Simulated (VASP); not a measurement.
# Be4SeS3 (P1) in VASP: a series of runs

Aim: see how the results for Be4SeS3 move with the level of theory and the settings. Levels: PBEsol, LDA. Tasks: single point.

All numbers are computed with VASP 6.6.1; they aren't measurements. Logs are shortened: lines on timing, memory, paths and dates and some standing lists are left out, and cuts for length are marked.

**1. The cell of the first run**

The typed cell holds 8 atoms: a = 3.421 Å, b = 4.838 Å, c = 7.022 Å, α = 90.00°, β = 90.00°, γ = 90.00°.

**2. Single point, PBEsol**

File INCAR:

```
PREC = Accurate
ENCUT = 520
EDIFF = 1E-6
ISMEAR = -1
SIGMA = 0.05
LREAL = False
LASPH = True
NELM = 120
ALGO = Normal
ISIF = 2
LWAVE = False
LCHARG = False
GGA = PS
NBANDS = 26
GGA_COMPAT = False
```

File KPOINTS:

```
regular mesh
0
Gamma
  4 3 2
```

File POSCAR:

```
Be4SeS3
1.0
    2.4189980000     -2.4189980000      0.0000000000
    0.0000000000      0.0000000000      4.8379970000
   -4.9652330000     -4.9652330000      0.0000000000
Be Se S
4 1 3
Direct
    0.9880320000      0.0000500000      0.0085810000
    0.0466580000      0.9641030000      0.4806970000
    0.4909190000      0.4921440000      0.7507290000
    0.4993420000      0.4952910000      0.2583360000
    0.0073900000      0.2559960000      0.7372600000
    0.9813610000      0.2454580000      0.2235620000
    0.5336140000      0.7572850000      0.4879630000
    0.4716610000      0.7617520000      0.9995810000
```

Potentials or basis: VASP PAW PBE potentials, release 64 (Be, Se, S).

Command:

```bash
cat potpaw_PBE.64/Be/POTCAR potpaw_PBE.64/Se/POTCAR potpaw_PBE.64/S/POTCAR > POTCAR
mpirun -np 1 vasp_std > vasp.out
```

OUTCAR:

```text
PREC = Accurate
   ENCUT = 520
   EDIFF = 1E-6
   ISMEAR = -1
   LREAL = False
   LASPH = True
   NELM = 120
   ISIF = 2
   GGA = PS

 ion  position               nearest neighbor table
   1  0.988  0.000  0.009-   6 1.92   8 2.02   8 2.11   5 2.27
   2  0.047  0.964  0.481-   7 1.94   7 2.02   6 2.27   5 2.29
   3  0.491  0.492  0.751-   5 2.01   5 2.11   8 2.18   7 2.25
   4  0.499  0.495  0.258-   7 2.05   6 2.06   6 2.16   8 2.23
   5  0.007  0.256  0.737-   3 2.01   3 2.11   1 2.27   2 2.29
   6  0.981  0.245  0.224-   1 1.92   4 2.06   4 2.16   2 2.27
   7  0.534  0.757  0.488-   2 1.94   2 2.02   4 2.05   3 2.25
   8  0.472  0.762  1.000-   1 2.02   1 2.11   3 2.18   4 2.23

  LATTYP: Found a simple orthorhombic cell.
 ALAT       =     3.4209797790
 B/A-ratio  =     1.4142138547
 C/A-ratio  =     2.0525990513

  Lattice vectors:

 A1 = (   2.4189980000,  -2.4189980000,   0.0000000000)
 A2 = (   0.0000000000,   0.0000000000,   4.8379970000)
 A3 = (  -4.9652330000,  -4.9652330000,   0.0000000000)

Analysis of symmetry for initial positions (statically):
=====================================================================
 Subroutine PRICEL returns:
 Original cell was already a primitive cell.

 Routine SETGRP: Setting up the symmetry group for a
 simple orthorhombic supercell.

 Subroutine GETGRP returns: Found  1 space group operations
 (whereof  1 operations were pure point group operations)
 out of a pool of  8 trial point group operations.

The static configuration has the point symmetry C_1 .

Analysis of symmetry for dynamics (positions and initial velocities):
=====================================================================
 Subroutine PRICEL returns:
 Original cell was already a primitive cell.

 Routine SETGRP: Setting up the symmetry group for a
 simple orthorhombic supercell.

 Subroutine GETGRP returns: Found  1 space group operations
 (whereof  1 operations were pure point group operations)
 out of a pool of  8 trial point group operations.

The dynamic configuration has the point symmetry C_1 .

 Subroutine INISYM returns: Found  1 space group operations
 (whereof  1 operations are pure point group operations),
 and found     1 'primitive' translations

----------------------------------------------------------------------------------------

                                     Primitive cell

  volume of cell :     116.2173

  direct lattice vectors                    reciprocal lattice vectors
     2.418998000 -2.418998000  0.000000000     0.206697153 -0.206697153  0.000000000
     0.000000000  0.000000000  4.837997000     0.000000000  0.000000000  0.206697110
    -4.965233000 -4.965233000  0.000000000    -0.100700209 -0.100700209  0.000000000

  length of vectors
     3.420979779  4.837997000  7.021899849     0.292313917  0.206697110  0.142411601

  position of ions in fractional coordinates (direct lattice)
     0.988032000  0.000050000  0.008581000
     0.046658000  0.964103000  0.480697000
     0.490919000  0.492144000  0.750729000
     0.499342000  0.495291000  0.258336000
     0.007390000  0.255996000  0.737260000
     0.981361000  0.245458000  0.223562000
     0.533614000  0.757285000  0.487963000
     0.471661000  0.761752000  0.999581000

  ion indices of the primitive-cell ions
   primitive index   ion index
                 1           1
                 2           2
                 3           3
                 4           4
                 5           5
                 6           6
                 7           7
                 8           8

----------------------------------------------------------------------------------------

 KPOINTS: regular mesh

Automatic generation of k-mesh.
 Grid dimensions read from file:
 generate k-points for:    4    3    2

 Generating k-lattice:

  Cartesian coordinates                     Fractional coordinates (reciprocal lattice)
     0.051674288 -0.051674288  0.000000000     0.250000000  0.000000000  0.000000000
     0.000000000  0.000000000  0.068899037     0.000000000  0.333333333  0.000000000
    -0.050350104 -0.050350104  0.000000000     0.000000000  0.000000000  0.500000000

  Length of vectors
     0.073078479  0.068899037  0.071205801

  Shift w.r.t. Gamma in fractional coordinates (k-lattice)
     0.000000000  0.000000000  0.000000000

 Subroutine IBZKPT returns following result:
 ===========================================

 Found     14 irreducible k-points:

 Following reciprocal coordinates:
            Coordinates               Weight
  0.000000  0.000000  0.000000      1.000000
  0.250000  0.000000  0.000000      2.000000
  0.500000  0.000000  0.000000      1.000000
  0.000000  0.333333  0.000000      2.000000
  0.250000  0.333333  0.000000      2.000000
  0.250000 -0.333333  0.000000      2.000000
  0.500000  0.333333  0.000000      2.000000
  0.000000  0.000000  0.500000      1.000000
  0.250000  0.000000  0.500000      2.000000
  0.500000  0.000000  0.500000      1.000000
  0.000000  0.333333  0.500000      2.000000
  0.250000  0.333333  0.500000      2.000000
  0.250000 -0.333333  0.500000      2.000000
  0.500000  0.333333  0.500000      2.000000
   k-points           NKPTS =     14   k-points in BZ     NKDIM =     14   number of bands    NBANDS=     26
   number of dos      NEDOS =    301   number of ions     NIONS =      8
   total plane-waves  NPLWV =  54432
   dimension x,y,z NGX =    28 NGY =   36 NGZ =   54
   dimension x,y,z NGXF=    56 NGYF=   72 NGZF=  108
   ions per type =               4   1   3
   NGX,Y,Z   is equivalent  to a cutoff of  13.61, 12.37, 12.78 a.u.
   NGXF,Y,Z  is equivalent  to a cutoff of  27.21, 24.74, 25.57 a.u.
 SYSTEM =  unknown system
   PREC   = accura    normal or accurate (medium, high low for compatibility)
   ISTART =      0    job   : 0-new  1-cont  2-samecut
   ICHARG =      2    charge: 1-file 2-atom 10-const
   ISPIN  =      1    spin polarized calculation?
   LNONCOLLINEAR =      F non collinear calculations
   LSORBIT =      F    spin-orbit coupling
   LASPH  =      T    aspherical Exc in radial PAW
   ENCUT  =  520.0 eV  38.22 Ry    6.18 a.u.   6.36  9.00 13.06*2*pi/ulx,y,z
   NELM   =    120;   NELMIN=  2; NELMDL= -5     # of ELM steps
   EDIFF  = 0.1E-05   stopping-criterion for ELM
   LREAL  =      F    real-space projection
   EDIFFG = 0.1E-04   stopping-criterion for IOM
   NSW    =      0    number of steps for IOM
   IBRION =     -1    ionic relax: 0-MD 1-quasi-New 2-CG
   NFREE  =      0    steps in history (QN), initial steepest desc. (CG)
   ISIF   =      2    stress and relaxation
   ISYM   =      2    0-nonsym 1-usesym 2-fastsym
   POTIM  = 0.5000    time-step for ionic-motion
   TEBEG  =    0.0;   TEEND  =   0.0 temperature during run
   PSTRESS=    0.0 pullay stress
   NELECT =      32.0000    total number of electrons
   NUPDOWN=      -1.0000    fix difference up-down
   EMIN   =  10.00;   EMAX   =-10.00  energy-range for DOS
   EFERMI =   0.00;   METHOD = LEGACY
   ISMEAR =    -1;   SIGMA  =   0.05  broadening in eV -4-tet -1-fermi 0-gaus
   EFERMI_NEDOS =   21; number of points for ismear=-14 and -15
   IALGO  =     38    algorithm
   IMIX   =      4    mixing-type and parameters
     AMIX     =   0.40;   BMIX     =  1.00
     AMIX_MAG =   1.60;   BMIX_MAG =  1.00
  volume/ion in A,a.u.               =      14.53        98.03
  Fermi-wavevector in a.u.,A,eV,Ry     =   1.065045  2.012643 15.433369  1.134321
  Thomas-Fermi vector in A             =   2.200583
   LORBIT       =      0    0 simple, 1 ext, 2 COOP (PROOUT), +10 PAW based schemes
   GGA     = PS    functional components
   LHFCALC =     F    Hartree Fock is set to
   AEXX    =    0.0000 exact exchange contribution
   IVDW    =     0    specifies the selected vdW correction
   LEPSILON=     F    determine dielectric tensor
   LRPA    =     F    only Hartree local field effects (RPA)
 non-spin polarized calculation
  energy-cutoff  :      520.00
  volume of cell :      116.22
 maximum number of plane-waves:      3146
 NGX is ok and might be reduce to    28
   NGX = 13   NGY = 17   NGZ = 27

 number of electron      32.0000001 magnetization

 Free energy of the ion-electron system (eV)
  ---------------------------------------------------
  ext. energy  EPLUGINS =         0.00000000
  ---------------------------------------------------
  free energy    TOTEN  =       -40.23207306 eV

  energy without entropy =      -40.23207306  energy(sigma->0) =      -40.23207306

 E-fermi :   5.6646     XC(G=0):  -9.9253

 val. band max:        4.5714037093   @ k =   0.0000   0.0000   0.0000
 cond. band min:       6.8180832969   @ k =   0.5000   0.0000   0.0000
 fundamental gap:      2.2466795875
 Fermi energy:         5.6645665969

 k-point     1 :       0.0000    0.0000    0.0000
  band No.  band energies     occupation
      1      -9.7890      2.00000
      2      -8.4025      2.00000
      3      -8.2343      2.00000
      4      -7.4280      2.00000
      5      -1.0171      2.00000
      6      -0.3794      2.00000
[... 18 lines left out ...]
     25      12.0437      0.00000
     26      12.1832      0.00000

 k-point     2 :       0.2500    0.0000    0.0000
  band No.  band energies     occupation
      1      -9.3226      2.00000
      2      -8.1151      2.00000
      3      -7.9423      2.00000
      4      -7.3866      2.00000
      5      -0.6088      2.00000
      6      -0.5155      2.00000
[... 18 lines left out ...]
     25      11.5092      0.00000
     26      12.3301      0.00000

 k-point     3 :       0.5000    0.0000    0.0000
  band No.  band energies     occupation
      1      -8.3821      2.00000
      2      -8.1642      2.00000
      3      -7.5691      2.00000
      4      -7.4554      2.00000
      5      -1.3579      2.00000
      6      -1.0641      2.00000
[... 18 lines left out ...]
     25      12.1826      0.00000
     26      12.6455      0.00000

 k-point     4 :       0.0000    0.3333    0.0000
  band No.  band energies     occupation
      1      -9.3794      2.00000
      2      -8.4830      2.00000
      3      -8.2153      2.00000
      4      -7.9359      2.00000
      5      -1.6585      2.00000
      6      -1.4327      2.00000
[... 18 lines left out ...]
     25      10.9812      0.00000
     26      11.5377      0.00000

 k-point     5 :       0.2500    0.3333    0.0000
  band No.  band energies     occupation
      1      -8.9685      2.00000
      2      -8.2362      2.00000
      3      -7.9018      2.00000
      4      -7.6792      2.00000
      5      -1.1754      2.00000
      6      -0.9363      2.00000
[... 18 lines left out ...]
     25      11.9743      0.00000
     26      12.1681      0.00000

 k-point     6 :       0.2500   -0.3333    0.0000
  band No.  band energies     occupation
      1      -8.9714      2.00000
      2      -8.2324      2.00000
      3      -7.8991      2.00000
      4      -7.6834      2.00000
      5      -1.1748      2.00000
      6      -0.9407      2.00000
[... 137 lines left out ...]
 k-point    11 :       0.0000    0.3333    0.5000
  band No.  band energies     occupation
      1      -9.1097      2.00000
      2      -8.8806      2.00000
      3      -8.2149      2.00000
      4      -7.8874      2.00000
      5      -1.0497      2.00000
      6      -0.7649      2.00000
[... 18 lines left out ...]
     25      11.5684      0.00000
     26      11.7766      0.00000

 k-point    12 :       0.2500    0.3333    0.5000
  band No.  band energies     occupation
      1      -8.7422      2.00000
      2      -8.4859      2.00000
      3      -7.9765      2.00000
      4      -7.6588      2.00000
      5      -0.8739      2.00000
      6      -0.5836      2.00000
[... 18 lines left out ...]
     25      11.8249      0.00000
     26      11.9681      0.00000

 k-point    13 :       0.2500   -0.3333    0.5000
  band No.  band energies     occupation
      1      -8.7462      2.00000
      2      -8.4846      2.00000
      3      -7.9710      2.00000
      4      -7.6622      2.00000
      5      -0.8300      2.00000
      6      -0.5882      2.00000
[... 18 lines left out ...]
     25      11.8378      0.00000
     26      12.1303      0.00000

 k-point    14 :       0.5000    0.3333    0.5000
  band No.  band energies     occupation
      1      -8.2357      2.00000
      2      -7.8862      2.00000
      3      -7.7702      2.00000
      4      -7.5247      2.00000
      5      -1.5825      2.00000
      6      -1.2060      2.00000
[... 18 lines left out ...]
     25      12.4446      0.00000
     26      12.6882      0.00000

------------------------ aborting loop because EDIFF is reached ----------------------------------------

  FORCE on cell =-STRESS in cart. coord.  units (eV):
  Direction    XX          YY          ZZ          XY          YZ          ZX
  --------------------------------------------------------------------------------------
  -------------------------------------------------------------------------------------
  Total        3.0888603      3.1806658      3.1208323     -3.3871103     -0.9568129     -1.3493484
  in kB       42.5831829     43.8488185     43.0239508    -46.6948722    -13.1906701    -18.6021841
  external PRESSURE =      43.1519840 kB  Pullay stress =       0.0000000 kB

 VOLUME and BASIS-vectors are now :
 -----------------------------------------------------------------------------
  energy-cutoff  :      520.00
  volume of cell :      116.22
      direct lattice vectors                 reciprocal lattice vectors
     2.418998000 -2.418998000  0.000000000     0.206697153 -0.206697153  0.000000000
     0.000000000  0.000000000  4.837997000     0.000000000  0.000000000  0.206697110
    -4.965233000 -4.965233000  0.000000000    -0.100700209 -0.100700209  0.000000000

 POSITION                                       TOTAL-FORCE (eV/Angst)
 -----------------------------------------------------------------------------------
      2.34744     -2.43265      0.00024         0.661661      1.239541     -0.638604
     -2.27391     -2.49964      4.66433        -0.416293      0.820363      1.754217
     -2.54001     -4.91508      2.38099         0.511230     -0.616876      1.818553
     -0.07479     -2.49061      2.39622         0.494517      1.055226     -0.033540
     -3.64279     -3.67854      1.23851        -0.396056      0.648061     -1.461465
      1.26387     -3.48395      1.18753        -1.184732     -2.107789      0.792400
     -1.13204     -3.71366      3.66374        -0.206252     -0.516156     -1.355561
     -3.82221     -6.10410      3.68535         0.535924     -0.522371     -0.876000
 -----------------------------------------------------------------------------------
    total drift:                               -0.000082     -0.000129     -0.000087

  FREE ENERGIE OF THE ION-ELECTRON SYSTEM (eV)
  ---------------------------------------------------
  free  energy   TOTEN  =       -40.2320730581 eV

  energy  without entropy=      -40.2320730580  energy(sigma->0) =      -40.23207306
```

Run time: 34 s. Hardware: 1 thread of Intel Xeon 8481C, shared host; peak memory 0.23 GiB.

Results:

```yaml
Free_energy: -40.2321 eV
Pressure: 4.3 GPa
Largest_force: 2.544 eV/Å
Band_gap_on_the_k_mesh: 2.25 eV (least direct gap 2.27 eV)
```

Forces in eV/Å, atoms in the order of the input:
```
Be   0.662  1.240 -0.639
Be  -0.416  0.820  1.754
Be   0.511 -0.617  1.819
Be   0.495  1.055 -0.034
Se  -0.396  0.648 -1.461
S   -1.185 -2.108  0.792
S   -0.206 -0.516 -1.356
S    0.536 -0.522 -0.876
```

Stress tensor (GPa, compression positive):
```
 4.26 -4.67 -1.86
-4.67  4.38 -1.32
-1.86 -1.32  4.30
```

Levels at points of the mesh, in eV from the valence-band top:
| k point | band 12 | band 13 | band 14 | band 15 | band 16 | band 17 | band 18 | band 19 | band 20 | band 21 |
| --- | --- | --- | --- | --- | --- | --- | --- | --- | --- | --- |
| (0.00, 0.00, 0.00) | -2.19 | -1.45 | -0.61 | -0.44 | 0.00 | 2.27 | 4.09 | 4.61 | 4.78 | 4.87 |
| (0.50, 0.00, 0.00) | -3.12 | -2.98 | -2.80 | -1.62 | -1.17 | 2.25 | 2.42 | 4.12 | 4.18 | 5.02 |
| (0.00, 0.00, 0.50) | -2.33 | -1.78 | -1.30 | -1.02 | -0.58 | 3.38 | 3.73 | 5.13 | 5.34 | 5.63 |
| (0.50, 0.00, 0.50) | -3.17 | -2.89 | -2.78 | -2.58 | -2.25 | 3.43 | 3.87 | 4.00 | 4.22 | 5.26 |

Caveat: the k points lie up to 0.46 Å⁻¹ apart; the PAW data sets were made with another functional, which shifts forces and pressure a little.

**3. Single point, LDA**

File INCAR:

```
ALGO = Normal
EDIFF = 1E-6
ENCUT = 520
GGA_COMPAT = F
ISIF = 2
ISMEAR = -1
LASPH = T
LCHARG = F
LREAL = F
LWAVE = F
NBANDS = 26
NELM = 120
PREC = Accurate
SIGMA = 0.05
```

File KPOINTS:

```
k-points
0
Gamma
  4 3 2
```

POSCAR is that of step 2.

Potentials or basis: VASP PAW LDA potentials, release 64 (Be, Se, S).

Command:

```bash
cat potpaw_LDA.64/Be/POTCAR potpaw_LDA.64/Se/POTCAR potpaw_LDA.64/S/POTCAR > POTCAR
mpirun -np 1 vasp_std > vasp.out
```

Run time: 38 s. Hardware: 1 thread of Intel Xeon 8481C, shared host; peak memory 0.2 GiB.

Results (log left out):

```yaml
Free_energy: -42.5666 eV
Pressure: 1.7 GPa
Largest_force: 2.467 eV/Å
Band_gap_on_the_k_mesh: 2.22 eV (least direct gap 2.24 eV)
```

Forces in eV/Å, atoms in the order of the input:
```
Be   0.636  1.181 -0.616
Be  -0.423  0.798  1.691
Be   0.497 -0.593  1.738
Be   0.506  1.030 -0.039
Se  -0.390  0.607 -1.383
S   -1.145 -2.049  0.761
S   -0.196 -0.460 -1.319
S    0.516 -0.515 -0.833
```

Stress tensor (GPa, compression positive):
```
 1.57 -4.32 -1.60
-4.32  1.70 -1.17
-1.60 -1.17  1.69
```

Levels at points of the mesh, in eV from the valence-band top:
```
           k point  band 13  band 14  band 15  band 16  band 17  band 18  band 19  band 20
(0.00, 0.00, 0.00)    -1.46    -0.62    -0.45     0.00     2.24     4.07     4.56     4.73
(0.50, 0.00, 0.00)    -2.98    -2.80    -1.62    -1.18     2.22     2.40     4.10     4.17
(0.00, 0.00, 0.50)    -1.78    -1.31    -1.03    -0.60     3.36     3.71     5.06     5.27
(0.50, 0.00, 0.50)    -2.90    -2.78    -2.58    -2.26     3.39     3.84     3.96     4.19
```

Caveat: the k points lie up to 0.46 Å⁻¹ apart; forces of over 1 eV/Å act on the atoms, so gaps and moduli don't describe the material at rest.
